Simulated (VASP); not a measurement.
# Si in VASP: notebook, part 2 of 2

VASP 6.6.1. The steps go on from the part before.

### Step 3. Single point, PBE

This run uses another cell than the first one.

Contents of INCAR:

```
  PREC = Accurate
  ENCUT = 400
  EDIFF = 1E-6
  ISMEAR = -1
  SIGMA = 0.03
  LREAL = False
  LASPH = True
  NELM = 120
  ALGO = Normal
  ISIF = 2
  LWAVE = False
  LCHARG = False
  LDIPOL = True
  IDIPOL = 3
  DIPOL = 0.5 0.5 0.462
  GGA = PE
  NBANDS = 11
  GGA_COMPAT = False
  NELMDL = -8
```

Contents of KPOINTS:

```
regular mesh
0
Gamma
  9 9 1
```

Contents of POSCAR:

```
Si
1.0
    3.9013197981      0.0000000000      0.0000000000
   -1.9506598991      3.3786420534      0.0000000000
    0.0000000000      0.0000000000     23.8000000000
Si
2
Direct
    0.3333333333      0.6666666667      0.4621848739
    0.6666666667      0.3333333333      0.4621848739
```

Potentials or basis: VASP PAW PBE potentials, release 64 (Si).

Started as:

```sh
cat potpaw_PBE.64/Si/POTCAR > POTCAR
mpirun -np 1 vasp_std > vasp.out
```

OUTCAR:

```text
PREC = Accurate
   ENCUT = 400
   EDIFF = 1E-6
   ISMEAR = -1
   LREAL = False
   LASPH = True
   NELM = 120
   ISIF = 2
   GGA = PE
   NELMDL = -8

 ion  position               nearest neighbor table
   1  0.333  0.667  0.462-   2 2.25   2 2.25   2 2.25
   2  0.667  0.333  0.462-   1 2.25   1 2.25   1 2.25

  LATTYP: Found a hexagonal cell.
 ALAT       =     3.9013197981
 C/A-ratio  =     6.1004996339

  Lattice vectors:

 A1 = (   3.9013197981,   0.0000000000,   0.0000000000)
 A2 = (  -1.9506598991,   3.3786420534,   0.0000000000)
 A3 = (   0.0000000000,   0.0000000000,  23.8000000000)

Analysis of symmetry for initial positions (statically):
=====================================================================
 Subroutine PRICEL returns:
 Original cell was already a primitive cell.

 Routine SETGRP: Setting up the symmetry group for a
 hexagonal supercell.

 Subroutine GETGRP returns: Found 24 space group operations
 (whereof 12 operations were pure point group operations)
 out of a pool of 24 trial point group operations.

The static configuration has the point symmetry C_6v.
 The point group associated with its full space group is D_6h.

[... 168 lines left out ...]
      8      -0.0943      0.00000
      9       1.1443      0.00000
     10       1.4596      0.00000
     11       2.1347      0.00000
[... 141 lines left out ...]
 k-point    12 :       0.3333    0.3333    0.0000
  band No.  band energies     occupation
      1     -11.3907      2.00000
      2     -11.3907      2.00000
      3      -8.0399      2.00000
      4      -3.1988      1.00000
      5      -3.1988      1.00000
      6       0.9365      0.00000
      7       1.9167      0.00000
      8       2.2972      0.00000
      9       2.2972      0.00000
     10       4.2082      0.00000
     11       4.2082      0.00000

------------------------ aborting loop because EDIFF is reached ----------------------------------------

 vacuum level on the upper side and lower side of the slab       (xc-potential included)        -0.015        -0.015

  FORCE on cell =-STRESS in cart. coord.  units (eV):
  Direction    XX          YY          ZZ          XY          YZ          ZX
  --------------------------------------------------------------------------------------
  -------------------------------------------------------------------------------------
  Total        0.0071227      0.0071227     -0.0035796     -0.0000000      0.0000000      0.0000000
  in kB        0.0363766      0.0363766     -0.0182814     -0.0000000      0.0000000      0.0000000
  external PRESSURE =       0.0181573 kB  Pullay stress =       0.0000000 kB

 VOLUME and BASIS-vectors are now :
 -----------------------------------------------------------------------------
  energy-cutoff  :      400.00
  volume of cell :      313.71
      direct lattice vectors                 reciprocal lattice vectors
     3.901319798  0.000000000  0.000000000     0.256323514  0.147988450  0.000000000
    -1.950659899  3.378642053  0.000000000     0.000000000  0.295976900  0.000000000
     0.000000000  0.000000000 23.800000000     0.000000000  0.000000000  0.042016807

 POSITION                                       TOTAL-FORCE (eV/Angst)
 -----------------------------------------------------------------------------------
     -0.00000      2.25243     11.00000         0.000000     -0.000000      0.000000
      1.95066      1.12621     11.00000        -0.000000      0.000000     -0.000000
 -----------------------------------------------------------------------------------
    total drift:                               -0.000000     -0.000000      0.000009

  FREE ENERGIE OF THE ION-ELECTRON SYSTEM (eV)
  ---------------------------------------------------
  free  energy   TOTEN  =        -9.5241358059 eV

  energy  without entropy=       -9.5220820364  energy(sigma->0) =       -9.52310892

 vacuum level on the upper side and lower side of the slab         1.375         1.376
```

OSZICAR:

```text
N       E                     dE             d eps       ncg     rms          rms(c)
DAV:   1     0.345032509809E+02    0.34503E+02   -0.19522E+03   264   0.361E+02
DAV:   2    -0.700971327636E+01   -0.41513E+02   -0.37498E+02   392   0.735E+01
DAV:   3    -0.975130822168E+01   -0.27416E+01   -0.27318E+01   369   0.218E+01
[... 16 lines left out ...]
DAV:  20    -0.952412181475E+01   -0.30508E-04   -0.20591E-06   331   0.445E-03    0.326E-03
DAV:  21    -0.952413260186E+01   -0.10787E-04   -0.58378E-07   320   0.263E-03    0.756E-04
DAV:  22    -0.952413430637E+01   -0.17045E-05   -0.39526E-08   337   0.795E-04    0.185E-04
DAV:  23    -0.952413570213E+01   -0.13958E-05   -0.33459E-08   295   0.489E-04    0.427E-05
DAV:  24    -0.952413580587E+01   -0.10375E-06   -0.13182E-09   315   0.121E-04
   1 F= -.95241358E+01 E0= -.95231089E+01  d E =-.205377E-02
```

stdout:

```text
POSCAR found type information on POSCAR Si
 POSCAR found :  1 types and       2 ions
 scaLAPACK will be used
 LDA part: xc-table for (Slater+PW92), standard interpolation
 POSCAR, INCAR and KPOINTS ok, starting setup
 FFT: planning ... GRIDC
 FFT: planning ... GRID_SOFT
 FFT: planning ... GRID
 WAVECAR not read
 entering main loop
```

Wall time 52 s (1 thread of Intel Xeon 8481C, shared host); peak memory 0.32 GiB.

What came out:

* Free energy: -9.5241 eV
* Band gap on the k mesh: zero (filled and empty bands touch)
